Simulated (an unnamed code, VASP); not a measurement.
As: VASP beside the unnamed code

```
CELL_PARAMETERS angstrom
5.38211 0.00000 0.00000
0.00000 5.38211 0.00000
0.00000 0.00000 5.38211
ATOMIC_POSITIONS crystal
As 0.00000 0.00000 0.00000
As 0.50000 0.50000 0.50000
As 0.25000 0.00000 0.50000
As 0.75000 0.00000 0.50000
As 0.50000 0.25000 0.00000
As 0.50000 0.75000 0.00000
As 0.00000 0.50000 0.25000
As 0.00000 0.50000 0.75000
```

Alike in both runs: functional r2SCAN; k mesh 5 × 5 × 5; occupations fermi-dirac, width 0.1 eV; no spin polarisation.

The unnamed code relaxed the structure, and its values are those at the end. VASP's run is a single point on that final structure, the one shown.

|  | VASP | unnamed code |
| --- | --- | --- |
| version | VASP 6.6.1 | unnamed code |
| potentials or method | VASP PAW PBE potentials, release 64 (As) | plane waves (500 eV) with PAW, scalar-relativistic |
| plane-wave cutoff (eV) | 520 | 500 |
| valence electrons in the cell | 40 | 120 |

```csv
,VASP,unnamed code,unnamed code less VASP
pressure (GPa),-0.1,0.0,+0.12
```

VASP's potentials were made for PBE, not for r2SCAN. The functional is the same, so the differences come from potentials, cutoffs and numerics. VASP's potentials hold 40 valence electrons a cell and the unnamed code's 120, so a difference there can come from the potentials and not from the codes.
